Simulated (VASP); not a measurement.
Write the native input for VASP 6.6.1 that does the following.

```yaml
Task: single point
Functional: LDA
Potentials_or_basis: VASP PAW LDA potentials, release 64 (Mo_sv, Si)
Cutoff: 500 eV
k_mesh: 8 × 8 × 8
Occupations: gaussian, width 0.1 eV
Spin: no spin polarisation
Dipole_correction: no
Further_INCAR_settings: ALGO = Normal; EDIFF = 1e-06; NBANDS = 18
```

The structure of Si2Mo lies in POSCAR:

```
Si2Mo
1.0
   -1.5950000000      1.5950000000      3.9050000000
    1.5950000000     -1.5950000000      3.9050000000
    1.5950000000      1.5950000000     -3.9050000000
Mo Si
1 2
Direct
    0.0000000000      0.0000000000      0.0000000000
    0.3350000000      0.3350000000      0.0000000000
    0.6650000000      0.6650000000      0.0000000000
```

One way to write it, as run:

INCAR

```
SYSTEM = Si2Mo
PREC     = Accurate       ! precision mode
ENCUT    = 500            ! plane-wave cutoff, eV
EDIFF    = 1E-6           ! SCF threshold, eV
ISMEAR   = 0              ! smearing method
SIGMA    = 0.1            ! smearing width, eV
LREAL    = .FALSE.        ! projectors in reciprocal space
LASPH    = .TRUE.         ! aspherical terms in the spheres
NELM     = 120            ! most SCF steps
ALGO     = Normal         ! electronic algorithm
ISIF     = 2              ! what is computed and relaxed
LWAVE    = .FALSE.        ! write WAVECAR
LCHARG   = .FALSE.        ! write CHGCAR
NBANDS   = 18             ! bands
GGA_COMPAT= .FALSE.
```

KPOINTS

```
regular mesh
0
G
  8 8 8
  0 0 0
```

Potentials or basis: VASP PAW LDA potentials, release 64 (Mo_sv, Si).

Launch:

```bash
$ cat potpaw_LDA.64/Mo_sv/POTCAR potpaw_LDA.64/Si/POTCAR > POTCAR
$ mpirun -np 1 vasp_std > vasp.out
```

It gave:

The pressure is -2.6 GPa and the largest force is 0.081 eV/Å. The band gap on the k mesh is zero (bands 11 and 12 overlap by 0.97 eV).

Wall time 26 s on 1 thread of Intel(R) Xeon(R) Processor (Emerald Rapids), on a shared host, peak memory 0.19 GiB.
